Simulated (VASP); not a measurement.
# Si7Mo (P-6m2) in VASP: a series of runs, part 2 of 2

VASP 6.6.1. The steps go on from the part before.

## 5. Single point, PBE

This run uses another cell than the first one, of 14.50 Å³/atom.

INCAR reads:

```
SYSTEM = Si7Mo
PREC = Accurate
ENCUT = 500
EDIFF = 1E-6
ISMEAR = 0
SIGMA = 0.2
LREAL = .False.
LASPH = .True.
NELM = 120
ALGO = Normal
ISIF = 2
LWAVE = .False.
LCHARG = .False.
GGA = PE
NBANDS = 31
GGA_COMPAT = .False.
```

KPOINTS reads:

```
regular mesh
0
Gamma
  3 3 3
  0 0 0
```

POSCAR reads:

```
Si7Mo
1.0
    5.1513514599      0.0000000000      0.0000000000
   -2.5756757299      4.4612012281      0.0000000000
    0.0000000000      0.0000000000      5.0491544040
Si Mo
7 1
Direct
    0.1740482785      0.3480965569      0.5000000000
    0.6519034431      0.8259517215      0.5000000000
    0.1740482785      0.8259517215      0.5000000000
    0.8314563239      0.1685436761      0.0000000000
    0.3370873522      0.1685436761      0.0000000000
    0.8314563239      0.6629126478      0.0000000000
    0.3333333333      0.6666666667      0.0000000000
    0.6666666667      0.3333333333      0.5000000000
```

Potentials or basis: VASP PAW PBE potentials, release 64 (Si, Mo_sv).

Launch:

```
$ cat potpaw_PBE.64/Si/POTCAR potpaw_PBE.64/Mo_sv/POTCAR > POTCAR
$ mpirun -np 1 vasp_std > vasp.out
```

OUTCAR:

```text
SYSTEM = Si7Mo
   PREC = Accurate
   ENCUT = 500
   EDIFF = 1E-6
   ISMEAR = 0
   LREAL = .False.
   LASPH = .True.
   NELM = 120
   ISIF = 2
   GGA = PE

 ion  position               nearest neighbor table
   1  0.174  0.348  0.500-   3 2.46   2 2.46   8 2.58   8 2.58   3 2.69   2 2.69   7 2.90   7 2.90
                             5 2.95   5 2.95   4 2.95   4 2.95
   2  0.652  0.826  0.500-   3 2.46   1 2.46   8 2.58   8 2.58   3 2.69   1 2.69   7 2.90   7 2.90
                             6 2.95   6 2.95   4 2.95   4 2.95
   3  0.174  0.826  0.500-   1 2.46   2 2.46   8 2.58   8 2.58   1 2.69   2 2.69   7 2.90   7 2.90
                             5 2.95   5 2.95   6 2.95   6 2.95
   4  0.831  0.169  0.000-   6 2.55   5 2.55   7 2.58   7 2.58   6 2.60   5 2.60   8 2.92   8 2.92
                             2 2.95   2 2.95   1 2.95   1 2.95
   5  0.337  0.169  0.000-   4 2.55   6 2.55   7 2.58   7 2.58   4 2.60   6 2.60   8 2.92   8 2.92
                             1 2.95   1 2.95   3 2.95   3 2.95
   6  0.831  0.663  0.000-   4 2.55   5 2.55   7 2.58   7 2.58   4 2.60   5 2.60   8 2.92   8 2.92
                             2 2.95   2 2.95   3 2.95   3 2.95
   7  0.333  0.667  0.000-   5 2.58   6 2.58   4 2.58   4 2.58   5 2.58   6 2.58   3 2.90   3 2.90
[... 193 lines left out ...]
      3     -24.5999      2.00000
      4     -24.4074      2.00000
      5      -3.5057      2.00000
      6       0.5565      2.00000
[... 193 lines left out ...]
     30      14.1786      0.00000
     31      14.4972      0.00000

------------------------ aborting loop because EDIFF is reached ----------------------------------------

  FORCE on cell =-STRESS in cart. coord.  units (eV):
  Direction    XX          YY          ZZ          XY          YZ          ZX
  --------------------------------------------------------------------------------------
  -------------------------------------------------------------------------------------
  Total        0.3721181      0.3721181      0.1838901      0.0000000      0.0000000      0.0000000
  in kB        5.1380660      5.1380660      2.5390847      0.0000000      0.0000000      0.0000000
  external PRESSURE =       4.2717389 kB  Pullay stress =       0.0000000 kB

 VOLUME and BASIS-vectors are now :
 -----------------------------------------------------------------------------
  energy-cutoff  :      500.00
  volume of cell :      116.04
      direct lattice vectors                 reciprocal lattice vectors
     5.151351460  0.000000000  0.000000000     0.194123815  0.112077437  0.000000000
    -2.575675730  4.461201228  0.000000000     0.000000000  0.224154874  0.000000000
     0.000000000  0.000000000  5.049154404     0.000000000  0.000000000  0.198052965

 POSITION                                       TOTAL-FORCE (eV/Angst)
 -----------------------------------------------------------------------------------
      0.00000      1.55293      2.52458         0.000000      0.074475      0.000000
      1.23080      3.68474      2.52458        -0.064497     -0.037238     -0.000000
     -1.23080      3.68474      2.52458         0.064497     -0.037238     -0.000000
      3.84901      0.75191      0.00000         0.051488     -0.029727     -0.000000
      1.30234      0.75191      0.00000        -0.051488     -0.029727     -0.000000
      2.57568      2.95739      0.00000         0.000000      0.059454      0.000000
     -0.00000      2.97413      0.00000        -0.000000      0.000000     -0.000000
      2.57568      1.48707      2.52458        -0.000000      0.000000     -0.000000
 -----------------------------------------------------------------------------------
    total drift:                               -0.000000      0.000000      0.000000

  FREE ENERGIE OF THE ION-ELECTRON SYSTEM (eV)
  ---------------------------------------------------
  free  energy   TOTEN  =       -45.9431169696 eV

  energy  without entropy=      -45.8839279168  energy(sigma->0) =      -45.91352244
```

OSZICAR:

```text
N       E                     dE             d eps       ncg     rms          rms(c)
DAV:   1     0.158148328089E+03    0.15815E+03   -0.20126E+04   420   0.118E+03
DAV:   2    -0.380439293901E+02   -0.19619E+03   -0.18774E+03   421   0.241E+02
DAV:   3    -0.470508038474E+02   -0.90069E+01   -0.87461E+01   496   0.408E+01
DAV:   4    -0.471767516936E+02   -0.12595E+00   -0.12563E+00   436   0.508E+00
DAV:   5    -0.471786891146E+02   -0.19374E-02   -0.19369E-02   475   0.610E-01    0.192E+01
DAV:   6    -0.471240552739E+02    0.54634E-01   -0.14312E+01   436   0.161E+01    0.827E+00
DAV:   7    -0.461315352512E+02    0.99252E+00   -0.96224E+00   416   0.136E+01    0.642E+00
DAV:   8    -0.459494558254E+02    0.18208E+00   -0.63715E-01   443   0.404E+00    0.150E+00
DAV:   9    -0.459439377647E+02    0.55181E-02   -0.68514E-02   431   0.118E+00    0.458E-01
DAV:  10    -0.459432452077E+02    0.69256E-03   -0.45356E-03   443   0.344E-01    0.149E-01
DAV:  11    -0.459431299170E+02    0.11529E-03   -0.83259E-04   450   0.143E-01    0.708E-02
DAV:  12    -0.459431164183E+02    0.13499E-04   -0.82740E-05   436   0.470E-02    0.184E-02
DAV:  13    -0.459431175156E+02   -0.10973E-05   -0.55828E-06   443   0.110E-02    0.882E-03
DAV:  14    -0.459431169696E+02    0.54604E-06   -0.36480E-07   249   0.345E-03
   1 F= -.45943117E+02 E0= -.45913522E+02  d E =-.591891E-01
```

stdout:

```text
POSCAR found type information on POSCAR SiMo
 POSCAR found :  2 types and       8 ions
 scaLAPACK will be used
 LDA part: xc-table for (Slater+PW92), standard interpolation
 POSCAR, INCAR and KPOINTS ok, starting setup
 FFT: planning ... GRIDC
 FFT: planning ... GRID_SOFT
 FFT: planning ... GRID
 WAVECAR not read
 entering main loop
```

Run time: 23 s. Hardware: 1 thread of Intel Xeon 8481C, shared host; peak memory 0.24 GiB.

What came out:

```yaml
Free_energy: -45.9431 eV
Pressure: 0.4 GPa
Largest_force: 0.074 eV/Å
Band_gap_on_the_k_mesh: zero (bands 21 and 22 overlap by 1.41 eV)
```

Forces in eV/Å, atoms in the order of the input:
```
Si   0.000  0.074  0.000
Si  -0.064 -0.037  0.000
Si   0.064 -0.037  0.000
Si   0.051 -0.030  0.000
Si  -0.051 -0.030  0.000
Si   0.000  0.059  0.000
Si   0.000  0.000  0.000
Mo   0.000  0.000  0.000
```

Stress tensor (GPa, compression positive):
```
0.51 0.00 0.00
0.00 0.51 0.00
0.00 0.00 0.25
```

Levels at points of the mesh, in eV from the Fermi level:
```csv
k point,band 18,band 19,band 20,band 21,band 22,band 23,band 24,band 25
"(0.00, 0.00, 0.00)",-3.11,-2.09,-2.09,-1.23,-1.23,-0.89,-0.14,1.47
```

Caveat: the k points lie up to 0.47 Å⁻¹ apart, too coarse for converged energies and pressures of a metal.

## 6. Single point, r2SCAN

POSCAR reads:

```
Si7Mo
1.0
    3.6710911401      0.0000000000      0.0000000000
   -1.8355455700      3.1792581870      0.0000000000
    0.0000000000      0.0000000000     10.9897563742
Si Mo
7 1
Direct
    0.3333333333      0.6666666667      0.2553425407
    0.3333333333      0.6666666667      0.7446574593
    0.6666666667      0.3333333333      0.6257660388
    0.6666666667      0.3333333333      0.3742339612
    0.6666666667      0.3333333333      0.0000000000
    0.0000000000      0.0000000000      0.1258061324
    0.0000000000      0.0000000000      0.8741938676
    0.3333333333      0.6666666667      0.5000000000
```

INCAR.step1 reads:

```
PREC = Accurate
ENCUT = 550
ISMEAR = 0
SIGMA = 0.1
LREAL = False
LASPH = True
NELM = 120
NBANDS = 31
GGA = PE
ALGO = Normal
EDIFF = 1E-5
LWAVE = True
LCHARG = False
GGA_COMPAT = False
```

INCAR.step2 reads:

```
PREC = Accurate
ENCUT = 550
EDIFF = 1E-6
ISMEAR = 0
SIGMA = 0.1
LREAL = False
LASPH = True
NELM = 120
ALGO = Normal
ISIF = 2
LWAVE = False
LCHARG = False
METAGGA = R2SCAN
LMIXTAU = True
NBANDS = 31
ISTART = 1
GGA_COMPAT = False
```

KPOINTS reads:

```
Automatic mesh
0
Gamma
  12 12 4
```

Potentials or basis: VASP PAW PBE potentials, release 64 (Si, Mo_sv).

Launch:

```
$ cat potpaw_PBE.64/Si/POTCAR potpaw_PBE.64/Mo_sv/POTCAR > POTCAR
$ cp INCAR.step1 INCAR
$ mpirun -np 1 vasp_std > vasp.out
$ cp INCAR.step2 INCAR
$ mpirun -np 1 vasp_std > vasp.out
```

Run time: 8.5 min. Hardware: 1 thread of Oxide Virtual Turin-like, shared host; peak memory 0.36 GiB.

The run converged. Its results:

| Property | Result |
| --- | --- |
| Free energy | -85.2126 eV |
| Pressure | -1.6 GPa |
| Largest force | 0.142 eV/Å |
| Band gap on the k mesh | zero (bands 21 and 22 overlap by 1.67 eV) |

Forces on the atoms (eV/Å):
```
Si   0.000  0.000  0.106
Si   0.000  0.000 -0.106
Si   0.000  0.000 -0.112
Si   0.000  0.000  0.112
Si   0.000  0.000  0.000
Si   0.000  0.000 -0.142
Si   0.000  0.000  0.142
Mo   0.000  0.000  0.000
```

Stress tensor (GPa, compression positive):
```
-1.39  0.00  0.00
 0.00 -1.39  0.00
 0.00  0.00 -2.15
```

Levels at points of the mesh, in eV from the Fermi level:
```tsv
k point	band 17	band 18	band 19	band 20	band 21	band 22	band 23	band 24	band 25	band 26
(0.00, 0.00, 0.00)	-1.00	-0.02	-0.02	0.63	0.71	0.71	1.80	1.80	1.85	2.52
(0.50, 0.00, 0.00)	-2.59	-1.90	-1.54	-1.42	-1.14	-0.77	0.23	1.01	1.51	1.68
(0.00, 0.00, 0.50)	-0.98	-0.08	-0.08	0.90	0.90	1.07	1.58	1.58	1.76	1.90
(0.50, 0.00, 0.50)	-2.84	-2.83	-1.81	-0.83	-0.42	-0.39	0.38	0.69	1.05	1.14
```

Caveat: the PAW data sets were made with another functional, which shifts forces and pressure a little.

## 7. Summary

```csv
level,cell,k mesh,cutoff (eV),smearing,gap on the mesh (eV),pressure (GPa),largest force (eV/Å)
PBE,"a = 3.671, b = 3.671, c = 10.990 Å, angles 90.0, 90.0, 120.0°, 8 atoms, atomic positions A",6 × 6 × 2,500,gaussian 0.2 eV,none,0.1,0.11
PBE,"a = 3.909, b = 3.909, c = 9.758 Å, angles 90.0, 90.0, 120.0°, 8 atoms, atomic positions B",6 × 6 × 2,500,gaussian 0.1 eV,none,-0.1,0.24
PBE,"a = 5.121, b = 5.121, c = 5.170 Å, angles 90.0, 90.0, 120.0°, 8 atoms, atomic positions C",3 × 3 × 4,500,gaussian 0.2 eV,none,0.4,0.04
PBE,"a = 5.151, b = 5.151, c = 5.049 Å, angles 90.0, 90.0, 120.0°, 8 atoms, atomic positions D",3 × 3 × 3,500,gaussian 0.2 eV,none,0.4,0.07
r2SCAN,"a = 3.671, b = 3.671, c = 10.990 Å, angles 90.0, 90.0, 120.0°, 8 atoms, atomic positions A",12 × 12 × 4,550,gaussian 0.1 eV,none,-1.6,0.14
```

Alike in all rows: task single point; potentials or basis VASP PAW PBE potentials, release 64 (Si, Mo_sv); no spin polarisation.

Caveats: some runs use coarse meshes; the PAW data sets were made with another functional, which shifts forces and pressure a little (at least some runs).

Total energies depend on the potentials used, so only differences within one code and one set of settings carry meaning.
